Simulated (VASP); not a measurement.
Set up this calculation in VASP 6.6.1, as the native input.

```
Task                   : single point
Functional             : PBE
Potentials or basis    : VASP PAW PBE potentials, release 64 (Mn_pv, Br)
Cutoff                 : 500 eV
k mesh                 : 3 × 3 × 3
Occupations            : gaussian, width 0.1 eV
Spin                   : collinear spin, ferromagnetic start
Starting moments       : [4.0, 4.0, 0.0, 0.0, 0.0, 0.0, 0.0, 0.0] μB
Dipole correction      : no
Further INCAR settings : ALGO = Normal; EDIFF = 1e-06; NBANDS = 48
```

The structure of MnBr3 lies in POSCAR:

```
MnBr3
1.0
    3.3692989081      1.9452656315      5.6701386532
   -3.3692989081      1.9452656315      5.6701386532
    0.0000000000     -3.8905312631      5.6701386532
Mn Br
2 6
Direct
    0.5000000000      0.5000000000      0.5000000000
    0.0000000000      0.0000000000      0.0000000000
    0.1775000000      0.3225000000      0.7500000000
    0.7500000000      0.1775000000      0.3225000000
    0.3225000000      0.7500000000      0.1775000000
    0.8225000000      0.6775000000      0.2500000000
    0.2500000000      0.8225000000      0.6775000000
    0.6775000000      0.2500000000      0.8225000000
```

The input as run:

INCAR

```
PREC = Accurate
ENCUT = 500
EDIFF = 1E-6
ISMEAR = 0
SIGMA = 0.1
LREAL = F
LASPH = T
NELM = 200
ALGO = Normal
ISIF = 2
LWAVE = F
LCHARG = F
ISPIN = 2
MAGMOM = 4 4 0 0 0 0 0 0
LORBIT = 11
LMAXMIX = 4
GGA = PE
NBANDS = 48
GGA_COMPAT = F
```

KPOINTS

```
regular mesh
0
Gamma
  3 3 3
```

Potentials or basis: VASP PAW PBE potentials, release 64 (Mn_pv, Br).

Command:

```bash
$ cat potpaw_PBE.64/Mn_pv/POTCAR potpaw_PBE.64/Br/POTCAR > POTCAR
$ mpirun -np 1 vasp_std > vasp.out
```

Results of the run:

```json
{
 "Pressure": "4.7 GPa",
 "Largest force": "0.471 eV/Å",
 "Band gap on the k mesh": "0.21 eV (least direct gap 0.24 eV)",
 "Net moment": "8.00 μB per cell",
 "Site moments": "Mn +3.67; Br +0.03 μB",
 "Valence electrons inside the program's atomic spheres": "Mn 11.45; Br 4.89"
}
```

Caveat: the cell stands under pressure; semilocal functionals underestimate gaps, and a narrow one can read as zero.

Wall time 2.1 min on 1 thread of Intel(R) Xeon(R) Platinum 8559C (Emerald Rapids), with other jobs on the host, peak memory 0.45 GiB.
